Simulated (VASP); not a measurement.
# Sr4In2Si3 (a cell with a defect) in VASP: single point with revPBE

Aim: the single point of Sr4In2Si3 (a cell with a defect) with revPBE.

All numbers are computed with VASP 6.6.1; they aren't measurements. Logs are shortened: lines on timing, memory, paths and dates and some standing lists are left out, and cuts for length are marked.

## Step 1: The cell of the first run

The cell holds a defect, 9 atoms: a = 6.150 Å, b = 6.150 Å, c = 8.439 Å, α = 78.26°, β = 89.91°, γ = 119.86°.

## Step 2: Single point, revPBE

INCAR

```
SYSTEM = Sr4In2Si3
  PREC = Accurate
  ENCUT = 400
  EDIFF = 1E-6
  ISMEAR = -1
  SIGMA = 0.1
  LREAL = .FALSE.
  LASPH = .TRUE.
  NELM = 120
  ALGO = Normal
  ISIF = 2
  LWAVE = .FALSE.
  LCHARG = .FALSE.
  GGA = RE
  NBANDS = 49
  GGA_COMPAT = .FALSE.
```

KPOINTS

```
Automatic mesh
0
Gamma
  4 4 3
  0 0 0.5
```

POSCAR

```
Sr4In2Si3
1.0
    0.0073610000      6.1497410000     -0.0030640000
    5.3293730000     -3.0684750000      0.0049010000
    1.9927230000      0.0064930000     -8.2003860000
Sr Si In
4 3 2
Direct
    0.5068130000      0.7208270000      0.6194540000
    0.7912850000      0.2859320000      0.8571710000
    0.5100900000      0.2956500000      0.3523370000
    0.2182150000      0.7058800000      0.1430320000
    0.9892740000      0.7233620000      0.5178490000
    0.7146270000      0.7400340000      0.9945860000
    0.9999300000      0.2751690000      0.4956490000
    0.1430420000      0.9725060000      0.7643460000
    0.8454740000      0.9988290000      0.2596410000
```

Potentials or basis: VASP PAW PBE potentials, release 64 (Sr_sv, Si, In_d).

On the command line:

```
cat potpaw_PBE.64/Sr_sv/POTCAR potpaw_PBE.64/Si/POTCAR potpaw_PBE.64/In_d/POTCAR > POTCAR
mpirun -np 1 vasp_std > vasp.out
```

OUTCAR:

```text
SYSTEM = Sr4In2Si3
   PREC = Accurate
   ENCUT = 400
   EDIFF = 1E-6
   ISMEAR = -1
   LREAL = .FALSE.
   LASPH = .TRUE.
   NELM = 120
   ISIF = 2
   GGA = RE

 ion  position               nearest neighbor table
   1  0.507  0.721  0.619-   5 3.08   7 3.19   9 3.29   5 3.30   7 3.31   6 3.42   8 3.62   8 3.74
                             3 3.78   3 3.79   8 3.89   2 3.99   2 4.08   2 4.09   4 4.40   4 4.73
   2  0.791  0.286  0.857-   6 3.11   5 3.24   7 3.33   6 3.46   8 3.56   9 3.59   8 3.63   8 3.71
                             4 3.86   4 3.90   1 3.99   1 4.08   1 4.09   3 4.54   3 4.60
   3  0.510  0.296  0.352-   7 3.29   7 3.30   5 3.37   5 3.37   6 3.37   9 3.54   9 3.65   9 3.72
                             8 3.72   1 3.78   1 3.79   4 3.93   4 3.95   4 3.96   2 4.54   2 4.60
   4  0.218  0.706  0.143-   6 3.19   7 3.30   8 3.43   6 3.43   5 3.50   9 3.59   9 3.67   9 3.78
                             2 3.86   2 3.90   3 3.93   3 3.95   3 3.96   1 4.40   1 4.73
   5  0.989  0.723  0.518-   8 2.73   7 2.83   9 2.90   1 3.08   2 3.24   1 3.30   3 3.37   3 3.37
                             4 3.50
   6  0.715  0.740  0.995-   8 2.80   9 2.89   2 3.11   4 3.19   3 3.37   1 3.42   4 3.43   2 3.46

   7  1.000  0.275  0.496-   9 2.74   5 2.83   8 3.05   1 3.19   3 3.29   3 3.30   4 3.30   1 3.31
                             2 3.33
   8  0.143  0.973  0.764-   5 2.73   6 2.80   7 3.05   4 3.43   2 3.56   1 3.62   2 3.63   2 3.71
                             3 3.72   1 3.74   1 3.89
   9  0.845  0.999  0.260-   7 2.74   6 2.89   5 2.90   1 3.29   3 3.54   4 3.59   2 3.59   3 3.65
                             4 3.67   3 3.72   4 3.78

  LATTYP: Found a triclinic cell.
 ALAT       =     6.1623804917
 B/A-ratio  =     0.9979497658
 C/A-ratio  =     1.3694440586
 COS(alpha) =     0.0015361825
 COS(beta)  =     0.2045893251
 COS(gamma) =     0.5010483134

  Lattice vectors:

 A1 = (  -5.3367340000,  -3.0812660000,  -0.0018370000)
 A2 = (  -0.0073610000,  -6.1497410000,   0.0030640000)
 A3 = (  -1.9927230000,  -0.0064930000,   8.2003860000)

Analysis of symmetry for initial positions (statically):
=====================================================================
 Subroutine PRICEL returns:
 Original cell was already a primitive cell.

 Routine SETGRP: Setting up the symmetry group for a
 triclinic supercell.

 Subroutine GETGRP returns: Found  1 space group operations
 (whereof  1 operations were pure point group operations)
 out of a pool of  2 trial point group operations.

The static configuration has the point symmetry C_1 .

Analysis of symmetry for dynamics (positions and initial velocities):
=====================================================================
 Subroutine PRICEL returns:
 Original cell was already a primitive cell.

 Routine SETGRP: Setting up the symmetry group for a
 triclinic supercell.

 Subroutine GETGRP returns: Found  1 space group operations
 (whereof  1 operations were pure point group operations)
 out of a pool of  2 trial point group operations.

The dynamic configuration has the point symmetry C_1 .

 Subroutine INISYM returns: Found  1 space group operations
 (whereof  1 operations are pure point group operations),
 and found     1 'primitive' translations

----------------------------------------------------------------------------------------

                                     Primitive cell

  volume of cell :     268.9881

  direct lattice vectors                    reciprocal lattice vectors
     0.007361000  6.149741000 -0.003064000     0.093545595  0.162507894  0.022860585
     5.329373000 -3.068475000  0.004901000     0.187481300 -0.000201709  0.045558464
     1.992723000  0.006493000 -8.200386000     0.000077097 -0.000060840 -0.121926793

  length of vectors
     6.149746169  6.149616201  8.439035351     0.188897327  0.192937431  0.121926832

  position of ions in fractional coordinates (direct lattice)
     0.506813000  0.720827000  0.619454000
     0.791285000  0.285932000  0.857171000
     0.510090000  0.295650000  0.352337000
     0.218215000  0.705880000  0.143032000
     0.989274000  0.723362000  0.517849000
     0.714627000  0.740034000  0.994586000
     0.999930000  0.275169000  0.495649000
     0.143042000  0.972506000  0.764346000
     0.845474000  0.998829000  0.259641000

  ion indices of the primitive-cell ions
   primitive index   ion index
                 1           1
                 2           2
                 3           3
                 4           4
                 5           5
                 6           6
                 7           7
                 8           8
                 9           9

----------------------------------------------------------------------------------------

 KPOINTS: Automatic mesh

Automatic generation of k-mesh.
 Grid dimensions read from file:
 generate k-points for:    4    4    3

 Generating k-lattice:

  Cartesian coordinates                     Fractional coordinates (reciprocal lattice)
     0.023386399  0.040626973  0.005715146     0.250000000 -0.000000000 -0.000000000
     0.046870325 -0.000050427  0.011389616     0.000000000  0.250000000  0.000000000
     0.000025699 -0.000020280 -0.040642264     0.000000000 -0.000000000  0.333333333

  Length of vectors
     0.047224332  0.048234358  0.040642277

  Shift w.r.t. Gamma in fractional coordinates (k-lattice)
     0.000000000  0.000000000  0.500000000

 Subroutine IBZKPT returns following result:
 ===========================================

 Found     26 irreducible k-points:

 Following reciprocal coordinates:
            Coordinates               Weight
  0.000000  0.000000  0.166667      2.000000
  0.250000  0.000000  0.166667      2.000000
  0.500000  0.000000  0.166667      2.000000
 -0.250000 -0.000000  0.166667      2.000000
  0.000000  0.250000  0.166667      2.000000
  0.250000  0.250000  0.166667      2.000000
[... 16 lines left out ...]
 -0.250000  0.250000  0.500000      2.000000
  0.000000  0.500000  0.500000      1.000000
 [... further k-points ...]
   k-points           NKPTS =     26   k-points in BZ     NKDIM =     26   number of bands    NBANDS=     49
   number of dos      NEDOS =    301   number of ions     NIONS =      9
   total plane-waves  NPLWV =  89600
   dimension x,y,z NGX =    40 NGY =   40 NGZ =   56
   dimension x,y,z NGXF=    80 NGYF=   80 NGZF=  112
   ions per type =               4   3   2
   NGX,Y,Z   is equivalent  to a cutoff of  10.81, 10.81, 11.03 a.u.
   NGXF,Y,Z  is equivalent  to a cutoff of  21.63, 21.63, 22.06 a.u.
 SYSTEM =  Sr4In2Si3
   PREC   = accura    normal or accurate (medium, high low for compatibility)
   ISTART =      0    job   : 0-new  1-cont  2-samecut
   ICHARG =      2    charge: 1-file 2-atom 10-const
   ISPIN  =      1    spin polarized calculation?
   LNONCOLLINEAR =      F non collinear calculations
   LSORBIT =      F    spin-orbit coupling
   LASPH  =      T    aspherical Exc in radial PAW
   ENCUT  =  400.0 eV  29.40 Ry    5.42 a.u.  10.03 10.03 13.76*2*pi/ulx,y,z
   NELM   =    120;   NELMIN=  2; NELMDL= -5     # of ELM steps
   EDIFF  = 0.1E-05   stopping-criterion for ELM
   LREAL  =      F    real-space projection
   EDIFFG = 0.1E-04   stopping-criterion for IOM
   NSW    =      0    number of steps for IOM
   IBRION =     -1    ionic relax: 0-MD 1-quasi-New 2-CG
   NFREE  =      0    steps in history (QN), initial steepest desc. (CG)
   ISIF   =      2    stress and relaxation
   ISYM   =      2    0-nonsym 1-usesym 2-fastsym
   POTIM  = 0.5000    time-step for ionic-motion
   TEBEG  =    0.0;   TEEND  =   0.0 temperature during run
   PSTRESS=    0.0 pullay stress
   NELECT =      78.0000    total number of electrons
   NUPDOWN=      -1.0000    fix difference up-down
   EMIN   =  10.00;   EMAX   =-10.00  energy-range for DOS
   EFERMI =   0.00;   METHOD = LEGACY
   ISMEAR =    -1;   SIGMA  =   0.10  broadening in eV -4-tet -1-fermi 0-gaus
   EFERMI_NEDOS =   21; number of points for ismear=-14 and -15
   IALGO  =     38    algorithm
   IMIX   =      4    mixing-type and parameters
     AMIX     =   0.40;   BMIX     =  1.00
     AMIX_MAG =   1.60;   BMIX_MAG =  1.00
  volume/ion in A,a.u.               =      29.89       201.69
  Fermi-wavevector in a.u.,A,eV,Ry     =   1.083583  2.047674 15.975298  1.174151
  Thomas-Fermi vector in A             =   2.219652
   LORBIT       =      0    0 simple, 1 ext, 2 COOP (PROOUT), +10 PAW based schemes
   GGA     = RE    functional components
   LHFCALC =     F    Hartree Fock is set to
   AEXX    =    0.0000 exact exchange contribution
   IVDW    =     0    specifies the selected vdW correction
   LEPSILON=     F    determine dielectric tensor
   LRPA    =     F    only Hartree local field effects (RPA)
 non-spin polarized calculation
  energy-cutoff  :      400.00
  volume of cell :      268.99
 maximum number of plane-waves:      4910
   NGX = 21   NGY = 21   NGZ = 27

 number of electron      77.9999985 magnetization

 Free energy of the ion-electron system (eV)
  ---------------------------------------------------
  ext. energy  EPLUGINS =         0.00000000
  ---------------------------------------------------
  free energy    TOTEN  =       -28.35956251 eV

  energy without entropy =      -28.18510927  energy(sigma->0) =      -28.27233589

 E-fermi :   4.2447     XC(G=0):  -8.9186

 val. band max:        4.2340311152   @ k =   0.5000   0.0000   0.1667
 cond. band min:       4.2482947194   @ k =  -0.2500   0.2500   0.5000
 fundamental gap:      0.0142636042
 Fermi energy:         4.2446701483

 k-point     1 :       0.0000    0.0000    0.1667
  band No.  band energies     occupation
      1     -31.5590      2.00000
      2     -31.5402      2.00000
      3     -31.2979      2.00000
      4     -31.1188      2.00000
      5     -13.7593      2.00000
      6     -13.6333      2.00000
[... 41 lines left out ...]
     48       7.4680      0.00000
     49       7.7452      0.00000
[... 1194 lines left out ...]
     48       6.8455      0.00000
     49       7.3909      0.00000

 [... further k-points ...]

------------------------ aborting loop because EDIFF is reached ----------------------------------------

  FORCE on cell =-STRESS in cart. coord.  units (eV):
  Direction    XX          YY          ZZ          XY          YZ          ZX
  --------------------------------------------------------------------------------------
  -------------------------------------------------------------------------------------
  Total        3.4512710      1.1255267      1.1033843      0.9763993      1.6389441     -0.0640758
  in kB       20.5568539      6.7039903      6.5721034      5.8157411      9.7620655     -0.3816557
  external PRESSURE =      11.2776492 kB  Pullay stress =       0.0000000 kB

 VOLUME and BASIS-vectors are now :
 -----------------------------------------------------------------------------
  energy-cutoff  :      400.00
  volume of cell :      268.99
      direct lattice vectors                 reciprocal lattice vectors
     0.007361000  6.149741000 -0.003064000     0.093545595  0.162507894  0.022860585
     5.329373000 -3.068475000  0.004901000     0.187481300 -0.000201709  0.045558464
     1.992723000  0.006493000 -8.200386000     0.000077097 -0.000060840 -0.121926793

 POSITION                                       TOTAL-FORCE (eV/Angst)
 -----------------------------------------------------------------------------------
      5.07969      0.90895     -5.07778        -0.176700     -0.479775     -0.871869
      3.23777      3.99439     -7.03016         0.080221     -0.211113      0.303338
      2.28149      2.23201     -2.88941         0.174230      0.017672     -0.079880
      4.04853     -0.82308     -1.17013         0.075592     -0.174804     -0.379231
      4.89428      3.86752     -4.24605        -0.731290      0.447158      0.948593
      5.93111      2.13045     -8.15455        -0.314925      0.455982     -0.240441
      2.46153      5.30818     -4.06623         0.773952     -0.014181     -0.372212
      6.70703     -2.09948     -6.26360         0.492924     -0.294088      0.180221
      5.84675      2.13625     -2.12685        -0.374005      0.253147      0.511480
 -----------------------------------------------------------------------------------
    total drift:                               -0.000855      0.001734      0.000764

  FREE ENERGIE OF THE ION-ELECTRON SYSTEM (eV)
  ---------------------------------------------------
  free  energy   TOTEN  =       -28.3595625060 eV

  energy  without entropy=      -28.1851092710  energy(sigma->0) =      -28.27233589
```

Run time: 3.9 min. Hardware: 1 thread of Intel Xeon (Emerald Rapids), shared host; peak memory 0.41 GiB.

What came out:

```yaml
Free_energy: -28.3596 eV
Pressure: 1.1 GPa
Largest_force: 1.279 eV/Å
Band_gap_on_the_k_mesh: zero (bands 39 and 40 overlap by 0.51 eV)
```

Forces on the atoms (eV/Å):
```
Sr  -0.177 -0.480 -0.872
Sr   0.080 -0.211  0.303
Sr   0.174  0.018 -0.080
Sr   0.076 -0.175 -0.379
Si  -0.731  0.447  0.949
Si  -0.315  0.456 -0.240
Si   0.774 -0.014 -0.372
In   0.493 -0.294  0.180
In  -0.374  0.253  0.511
```

Caveat: the PAW data sets were made with another functional, which shifts forces and pressure a little; spin-orbit coupling is left out, which moves the levels of the heavy elements.
